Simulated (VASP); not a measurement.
# InSb (F-43m) in VASP: a series of runs

Runs on InSb. Level: PBE. Tasks: single point, relaxation of cell and atoms.

All numbers are computed with VASP 6.6.1; they aren't measurements. Logs are shortened: lines on timing, memory, paths and dates and some standing lists are left out, and cuts for length are marked.

**1. The cell of the first run**

It takes space group F-43m (No. 216, cubic). Conventional cell: a = 6.633 Å, b = 6.633 Å, c = 6.633 Å, α = 90.00°, β = 90.00°, γ = 90.00°. In (site symmetry -43m) has 4 Sb at 2.87 Å within 3.8 Å. Within 3.8 Å of Sb (site symmetry -43m) lie 4 In at 2.87 Å.

**2. Single point, PBE**

Input file INCAR:

```
SYSTEM = InSb
PREC = Accurate ; ENCUT = 520
EDIFF = 1E-7 ; ISMEAR = 0
SIGMA = 0.1 ; LREAL = .False.
LASPH = .True. ; NELM = 80
ALGO = Normal ; ISIF = 2
LWAVE = .False. ; LCHARG = .True.
GGA = PE ; LELF = .True.
LVHAR = .True. ; NBANDS = 16
```

Input file KPOINTS:

```
Automatic mesh
0
Gamma
  6 6 6
  0 0 0
```

Input file POSCAR:

```
InSb
1.0
    0.0000000000      3.3166107078      3.3166107078
    3.3166107078      0.0000000000      3.3166107078
    3.3166107078      3.3166107078      0.0000000000
In Sb
1 1
Direct
    0.0000000000      0.0000000000      0.0000000000
    0.2500000000      0.2500000000      0.2500000000
```

Potentials or basis: VASP PAW PBE potentials, release 64 (In_d, Sb).

Run with:

```bash
$ cat potpaw_PBE.64/In_d/POTCAR potpaw_PBE.64/Sb/POTCAR > POTCAR
$ mpirun -np 1 vasp_std > vasp.out
```

OUTCAR:

```text
SYSTEM = InSb
   PREC = Accurate
   ENCUT = 520
   EDIFF = 1E-7
   ISMEAR = 0
   LREAL = .False.
   LASPH = .True.
   NELM = 80
   ISIF = 2
   GGA = PE

 ion  position               nearest neighbor table
   1  0.000  0.000  0.000-   2 2.87   2 2.87   2 2.87   2 2.87
   2  0.250  0.250  0.250-   1 2.87   1 2.87   1 2.87   1 2.87

  LATTYP: Found a face centered cubic cell.
 ALAT       =     6.6332214156

  Lattice vectors:

 A1 = (   0.0000000000,   3.3166107078,   3.3166107078)
 A2 = (   3.3166107078,   0.0000000000,   3.3166107078)
 A3 = (   3.3166107078,   3.3166107078,   0.0000000000)

Analysis of symmetry for initial positions (statically):
=====================================================================
 Subroutine PRICEL returns:
 Original cell was already a primitive cell.

 Routine SETGRP: Setting up the symmetry group for a
 face centered cubic supercell.

 Subroutine GETGRP returns: Found 24 space group operations
 (whereof 24 operations were pure point group operations)
 out of a pool of 48 trial point group operations.

The static configuration has the point symmetry T_d .

Analysis of symmetry for dynamics (positions and initial velocities):
=====================================================================
 Subroutine PRICEL returns:
 Original cell was already a primitive cell.

 Routine SETGRP: Setting up the symmetry group for a
 face centered cubic supercell.

 Subroutine GETGRP returns: Found 24 space group operations
 (whereof 24 operations were pure point group operations)
 out of a pool of 48 trial point group operations.

The dynamic configuration has the point symmetry T_d .

 Subroutine INISYM returns: Found 24 space group operations
 (whereof 24 operations are pure point group operations),
 and found     1 'primitive' translations

----------------------------------------------------------------------------------------

                                     Primitive cell

  volume of cell :      72.9648

  direct lattice vectors                    reciprocal lattice vectors
     0.000000000  3.316610708  3.316610708    -0.150756312  0.150756312  0.150756312
     3.316610708  0.000000000  3.316610708     0.150756312 -0.150756312  0.150756312
     3.316610708  3.316610708  0.000000000     0.150756312  0.150756312 -0.150756312

  length of vectors
     4.690395844  4.690395844  4.690395844     0.261117593  0.261117593  0.261117593

  position of ions in fractional coordinates (direct lattice)
     0.000000000  0.000000000  0.000000000
     0.250000000  0.250000000  0.250000000

  ion indices of the primitive-cell ions
   primitive index   ion index
                 1           1
                 2           2

----------------------------------------------------------------------------------------

 KPOINTS: Automatic mesh

Automatic generation of k-mesh.
 Grid dimensions read from file:
 generate k-points for:    6    6    6

 Generating k-lattice:

  Cartesian coordinates                     Fractional coordinates (reciprocal lattice)
    -0.025126052  0.025126052  0.025126052     0.166666667  0.000000000  0.000000000
     0.025126052 -0.025126052  0.025126052     0.000000000  0.166666667  0.000000000
     0.025126052  0.025126052 -0.025126052     0.000000000  0.000000000  0.166666667

  Length of vectors
     0.043519599  0.043519599  0.043519599

  Shift w.r.t. Gamma in fractional coordinates (k-lattice)
     0.000000000  0.000000000  0.000000000

 Subroutine IBZKPT returns following result:
 ===========================================

 Found     16 irreducible k-points:

 Following reciprocal coordinates:
            Coordinates               Weight
  0.000000  0.000000  0.000000      1.000000
  0.166667  0.000000  0.000000      8.000000
  0.333333  0.000000  0.000000      8.000000
  0.500000  0.000000  0.000000      4.000000
  0.166667  0.166667  0.000000      6.000000
  0.333333  0.166667  0.000000     24.000000
[... 8 lines left out ...]
 -0.333333  0.333333  0.166667     24.000000
 -0.333333  0.500000  0.166667     12.000000
   k-points           NKPTS =     16   k-points in BZ     NKDIM =     16   number of bands    NBANDS=     16
   number of dos      NEDOS =    301   number of ions     NIONS =      2
   total plane-waves  NPLWV =  46656
   dimension x,y,z NGX =    36 NGY =   36 NGZ =   36
   dimension x,y,z NGXF=    72 NGYF=   72 NGZF=   72
   ions per type =               1   1
   NGX,Y,Z   is equivalent  to a cutoff of  12.76, 12.76, 12.76 a.u.
   NGXF,Y,Z  is equivalent  to a cutoff of  25.52, 25.52, 25.52 a.u.
 SYSTEM =  InSb
   PREC   = accura    normal or accurate (medium, high low for compatibility)
   ISTART =      0    job   : 0-new  1-cont  2-samecut
   ICHARG =      2    charge: 1-file 2-atom 10-const
   ISPIN  =      1    spin polarized calculation?
   LNONCOLLINEAR =      F non collinear calculations
   LSORBIT =      F    spin-orbit coupling
   LASPH  =      T    aspherical Exc in radial PAW
   ENCUT  =  520.0 eV  38.22 Ry    6.18 a.u.   8.72  8.72  8.72*2*pi/ulx,y,z
   NELM   =     80;   NELMIN=  2; NELMDL= -5     # of ELM steps
   EDIFF  = 0.1E-06   stopping-criterion for ELM
   LREAL  =      F    real-space projection
   EDIFFG = 0.1E-05   stopping-criterion for IOM
   NSW    =      0    number of steps for IOM
   IBRION =     -1    ionic relax: 0-MD 1-quasi-New 2-CG
   NFREE  =      0    steps in history (QN), initial steepest desc. (CG)
   ISIF   =      2    stress and relaxation
   ISYM   =      2    0-nonsym 1-usesym 2-fastsym
   POTIM  = 0.5000    time-step for ionic-motion
   TEBEG  =    0.0;   TEEND  =   0.0 temperature during run
   PSTRESS=    0.0 pullay stress
   NELECT =      18.0000    total number of electrons
   NUPDOWN=      -1.0000    fix difference up-down
   EMIN   =  10.00;   EMAX   =-10.00  energy-range for DOS
   EFERMI =   0.00;   METHOD = LEGACY
   ISMEAR =     0;   SIGMA  =   0.10  broadening in eV -4-tet -1-fermi 0-gaus
   EFERMI_NEDOS =   21; number of points for ismear=-14 and -15
   IALGO  =     38    algorithm
   IMIX   =      4    mixing-type and parameters
     AMIX     =   0.40;   BMIX     =  1.00
     AMIX_MAG =   1.60;   BMIX_MAG =  1.00
  volume/ion in A,a.u.               =      36.48       246.20
  Fermi-wavevector in a.u.,A,eV,Ry     =   1.026742  1.940260 14.343240  1.054198
  Thomas-Fermi vector in A             =   2.160650
   LORBIT       =      0    0 simple, 1 ext, 2 COOP (PROOUT), +10 PAW based schemes
   GGA     = PE    functional components
   LHFCALC =     F    Hartree Fock is set to
   AEXX    =    0.0000 exact exchange contribution
   IVDW    =     0    specifies the selected vdW correction
   LEPSILON=     F    determine dielectric tensor
   LRPA    =     F    only Hartree local field effects (RPA)
 non-spin polarized calculation
 Gauss-broadening in eV      SIGMA  =   0.10
  energy-cutoff  :      520.00
  volume of cell :       72.96
 maximum number of plane-waves:      1989
   NGX = 17   NGY = 17   NGZ = 17

 number of electron      18.0000008 magnetization

 Free energy of the ion-electron system (eV)
  ---------------------------------------------------
  ext. energy  EPLUGINS =         0.00000000
  ---------------------------------------------------
  free energy    TOTEN  =        -6.93282254 eV

  energy without entropy =       -6.93210828  energy(sigma->0) =       -6.93246541

 E-fermi :   4.4256     XC(G=0):  -8.3819

 val. band max:        4.3951245333   @ k =   0.0000   0.0000   0.0000
 cond. band min:       4.8125315391   @ k =   0.5000   0.0000   0.0000
 fundamental gap:      0.4174070058
 Fermi energy:         4.4255833008

 k-point     1 :       0.0000    0.0000    0.0000
  band No.  band energies     occupation
      1     -10.0823      2.00000
      2     -10.0823      2.00000
      3     -10.0823      2.00000
      4     -10.0156      2.00000
      5     -10.0156      2.00000
      6      -5.8958      2.00000
[... 8 lines left out ...]
     15      12.5291      0.00000
     16      12.5291      0.00000

 k-point     2 :       0.1667    0.0000    0.0000
  band No.  band energies     occupation
      1     -10.0911      2.00000
      2     -10.0782      2.00000
      3     -10.0782      2.00000
      4     -10.0157      2.00000
      5     -10.0157      2.00000
      6      -5.6725      2.00000
[... 8 lines left out ...]
     15      11.6609      0.00000
     16      11.6609      0.00000

 k-point     3 :       0.3333    0.0000    0.0000
  band No.  band energies     occupation
      1     -10.1084      2.00000
      2     -10.0709      2.00000
      3     -10.0709      2.00000
      4     -10.0150      2.00000
      5     -10.0150      2.00000
      6      -5.1033      2.00000
[... 8 lines left out ...]
     15      12.0281      0.00000
     16      12.0281      0.00000

 k-point     4 :       0.5000    0.0000    0.0000
  band No.  band energies     occupation
      1     -10.1170      2.00000
      2     -10.0678      2.00000
      3     -10.0678      2.00000
      4     -10.0141      2.00000
      5     -10.0141      2.00000
      6      -4.6998      2.00000
[... 8 lines left out ...]
     15      13.3869      0.00000
     16      13.3869      0.00000

 k-point     5 :       0.1667    0.1667    0.0000
  band No.  band energies     occupation
      1     -10.0985      2.00000
      2     -10.0741      2.00000
      3     -10.0741      2.00000
      4     -10.0185      2.00000
      5     -10.0138      2.00000
      6      -5.5965      2.00000
[... 8 lines left out ...]
     15      11.6286      0.00000
     16      12.8044      0.00000

 k-point     6 :       0.3333    0.1667    0.0000
  band No.  band energies     occupation
      1     -10.1131      2.00000
      2     -10.0676      2.00000
      3     -10.0662      2.00000
      4     -10.0202      2.00000
      5     -10.0125      2.00000
      6      -5.1297      2.00000
[... 8 lines left out ...]
     15      12.5941      0.00000
     16      12.9286      0.00000

 k-point     7 :       0.5000    0.1667    0.0000
  band No.  band energies     occupation
      1     -10.1217      2.00000
      2     -10.0648      2.00000
      3     -10.0627      2.00000
      4     -10.0181      2.00000
      5     -10.0131      2.00000
      6      -4.5993      2.00000
[... 8 lines left out ...]
     15      13.1447      0.00000
     16      13.4735      0.00000

 k-point     8 :      -0.3333    0.1667    0.0000
  band No.  band energies     occupation
      1     -10.1176      2.00000
      2     -10.0658      2.00000
      3     -10.0657      2.00000
      4     -10.0161      2.00000
      5     -10.0152      2.00000
      6      -4.7472      2.00000
[... 8 lines left out ...]
     15      12.0960      0.00000
     16      13.3480      0.00000

 k-point     9 :      -0.1667    0.1667    0.0000
  band No.  band energies     occupation
      1     -10.1037      2.00000
      2     -10.0735      2.00000
      3     -10.0706      2.00000
      4     -10.0174      2.00000
      5     -10.0145      2.00000
      6      -5.3261      2.00000
[... 8 lines left out ...]
     15      12.0497      0.00000
     16      12.4074      0.00000

 k-point    10 :       0.3333    0.3333    0.0000
  band No.  band energies     occupation
      1     -10.1287      2.00000
      2     -10.0573      2.00000
      3     -10.0573      2.00000
      4     -10.0256      2.00000
      5     -10.0101      2.00000
      6      -4.8039      2.00000
[... 8 lines left out ...]
     15      13.6049      0.00000
     16      14.2713      0.00000

 k-point    11 :       0.5000    0.3333    0.0000
  band No.  band energies     occupation
      1     -10.1351      2.00000
      2     -10.0549      2.00000
      3     -10.0531      2.00000
      4     -10.0257      2.00000
      5     -10.0103      2.00000
      6      -4.3436      2.00000
[... 8 lines left out ...]
     15      13.8261      0.00000
     16      14.2117      0.00000

 k-point    12 :      -0.3333    0.3333    0.0000
  band No.  band energies     occupation
      1     -10.1288      2.00000
      2     -10.0599      2.00000
      3     -10.0567      2.00000
      4     -10.0205      2.00000
      5     -10.0139      2.00000
      6      -4.3131      2.00000
[... 8 lines left out ...]
     15      12.0841      0.00000
     16      15.1446      0.00000

 k-point    13 :       0.5000    0.5000    0.0000
  band No.  band energies     occupation
      1     -10.1429      2.00000
      2     -10.0488      2.00000
      3     -10.0488      2.00000
      4     -10.0296      2.00000
      5     -10.0083      2.00000
      6      -4.1726      2.00000
[... 8 lines left out ...]
     15      14.4404      0.00000
     16      14.4478      0.00000

 k-point    14 :       0.5000    0.3333    0.1667
  band No.  band energies     occupation
      1     -10.1245      2.00000
      2     -10.0629      2.00000
      3     -10.0584      2.00000
      4     -10.0216      2.00000
      5     -10.0123      2.00000
      6      -4.6418      2.00000
[... 8 lines left out ...]
     15      12.9812      0.00000
     16      14.3433      0.00000

 k-point    15 :      -0.3333    0.3333    0.1667
  band No.  band energies     occupation
      1     -10.1285      2.00000
      2     -10.0622      2.00000
      3     -10.0548      2.00000
      4     -10.0205      2.00000
      5     -10.0137      2.00000
      6      -4.3127      2.00000
[... 8 lines left out ...]
     15      13.7513      0.00000
     16      14.1565      0.00000

 k-point    16 :      -0.3333    0.5000    0.1667
  band No.  band energies     occupation
      1     -10.1355      2.00000
      2     -10.0573      2.00000
      3     -10.0501      2.00000
      4     -10.0246      2.00000
      5     -10.0116      2.00000
      6      -4.1526      2.00000
[... 8 lines left out ...]
     15      13.8316      0.00000
     16      14.5875      0.00000

------------------------ aborting loop because EDIFF is reached ----------------------------------------

  FORCE on cell =-STRESS in cart. coord.  units (eV):
  Direction    XX          YY          ZZ          XY          YZ          ZX
  --------------------------------------------------------------------------------------
  -------------------------------------------------------------------------------------
  Total        0.0301332      0.0301332      0.0301332      0.0000000      0.0000000      0.0000000
  in kB        0.6616705      0.6616705      0.6616705      0.0000000      0.0000000      0.0000000
  external PRESSURE =       0.6616705 kB  Pullay stress =       0.0000000 kB

 VOLUME and BASIS-vectors are now :
 -----------------------------------------------------------------------------
  energy-cutoff  :      520.00
  volume of cell :       72.96
      direct lattice vectors                 reciprocal lattice vectors
     0.000000000  3.316610708  3.316610708    -0.150756312  0.150756312  0.150756312
     3.316610708  0.000000000  3.316610708     0.150756312 -0.150756312  0.150756312
     3.316610708  3.316610708  0.000000000     0.150756312  0.150756312 -0.150756312

 POSITION                                       TOTAL-FORCE (eV/Angst)
 -----------------------------------------------------------------------------------
      0.00000      0.00000      0.00000        -0.000000     -0.000000     -0.000000
      1.65831      1.65831      1.65831         0.000000      0.000000      0.000000
 -----------------------------------------------------------------------------------
    total drift:                               -0.000000     -0.000000     -0.000000

  FREE ENERGIE OF THE ION-ELECTRON SYSTEM (eV)
  ---------------------------------------------------
  free  energy   TOTEN  =        -6.9328225445 eV

  energy  without entropy=       -6.9321082809  energy(sigma->0) =       -6.93246541
```

It took 49 s on 1 thread of Intel Xeon Platinum 8175M at 2.50GHz (Skylake/Cascade Lake), shared host; peak memory 0.2 GiB.

What came out:

- Free energy: -6.9328 eV
- Pressure: 0.1 GPa
- Band gap on the k mesh: zero (filled and empty bands touch)

Caveat: spin-orbit coupling is left out, which moves the levels of the heavy elements.

**3. Single point, PBE**

Input file INCAR:

```
PREC = Accurate ; ENCUT = 520
EDIFF = 1E-7 ; ISMEAR = 0
SIGMA = 0.1 ; LREAL = False
LASPH = True ; NELM = 80
ALGO = Normal ; ISIF = 2
LWAVE = False ; LCHARG = False
GGA = PE ; NBANDS = 16
```

Input file KPOINTS:

```
Automatic mesh
0
Gamma
  12 12 12
```

POSCAR is that of step 2.

Potentials or basis: VASP PAW PBE potentials, release 64 (In_d, Sb).

Run with:

```bash
$ cat potpaw_PBE.64/In_d/POTCAR potpaw_PBE.64/Sb/POTCAR > POTCAR
$ mpirun -np 1 vasp_std > vasp.out
```

It took 2.3 min on 1 thread of Intel Xeon Platinum 8175M at 2.50GHz (Skylake/Cascade Lake), shared host; peak memory 0.25 GiB.

The run converged. Its results:

* Free energy: -6.9532 eV
* Pressure: 0.0 GPa
* Band gap on the k mesh: zero (filled and empty bands touch)

Levels at points of the mesh, in eV from the Fermi level:
```
           k point  band 5  band 6  band 7  band 8  band 9  band 10  band 11  band 12  band 13  band 14
(0.00, 0.00, 0.00)  -14.46  -10.35   -0.65   -0.06   -0.06    -0.06     2.90     2.90     2.90     5.60
(0.50, 0.00, 0.00)  -14.46   -9.16   -5.37   -0.96   -0.96     0.36     3.74     3.74     6.06     7.82
(0.50, 0.50, 0.00)  -14.46   -8.63   -5.69   -2.10   -2.10     1.30     1.40     7.68     7.68     8.29
```

Caveat: spin-orbit coupling is left out, which moves the levels of the heavy elements.

**4. Relaxation of cell and atoms, PBE**

Input file INCAR:

```
SYSTEM = InSb
ALGO = Normal
EDIFF = 1E-7
EDIFFG = -0.005
ENCUT = 600
GGA = PE
IBRION = 2
ISIF = 3
ISMEAR = 0
LASPH = .True.
LCHARG = .False.
LREAL = .False.
LWAVE = .False.
NELM = 80
NSW = 100
PREC = Accurate
SIGMA = 0.1
```

Input file KPOINTS:

```
k-points
0
Gamma
  12 12 12
  0 0 0
```

POSCAR is that of step 3.

Run with:

```bash
$ cat potpaw_PBE.64/In_d/POTCAR potpaw_PBE.64/Sb/POTCAR > POTCAR
$ mpirun -np 1 vasp_std > vasp.out
```

It took 3.2 min on 1 thread of Intel Xeon Platinum 8175M at 2.50GHz (Skylake/Cascade Lake), shared host; peak memory 0.3 GiB.

Results (log left out):

| Property | Result |
| --- | --- |
| Free energy | -6.9532 eV |
| Relaxed volume | 36.52 Å³/atom |
| Relaxed cell | a = 4.692 Å, b = 4.692 Å, c = 4.692 Å, α = 60.00°, β = 60.00°, γ = 60.00° |
| Space group after relaxing (to 0.05 Å) | F-43m (No. 216) |
| Energy gained by relaxing | 0.0 meV/atom |
| Ionic steps | 2 |
| Pressure after relaxing | 0.0 GPa |
| Band gap on the k mesh | zero (filled and empty bands touch) |

Final structure:
```
In Sb
1.0
     0.00000    3.31761    3.31761
     3.31761    0.00000    3.31761
     3.31761    3.31761    0.00000
In Sb
1 1
Cartesian
  0.0000 0.0000 0.0000
  1.6588 1.6588 1.6588
```

Levels at points of the mesh, in eV from the Fermi level:
```
           k point  band 7  band 8  band 9  band 10  band 11  band 12
(0.00, 0.00, 0.00)   -0.65   -0.06   -0.06    -0.06     2.90     2.90
(0.50, 0.00, 0.00)   -5.36   -0.96   -0.96     0.36     3.74     3.74
(0.50, 0.50, 0.00)   -5.68   -2.10   -2.10     1.30     1.41     7.67
```

Caveat: spin-orbit coupling is left out, which moves the levels of the heavy elements.

[end of part 1 of 2]
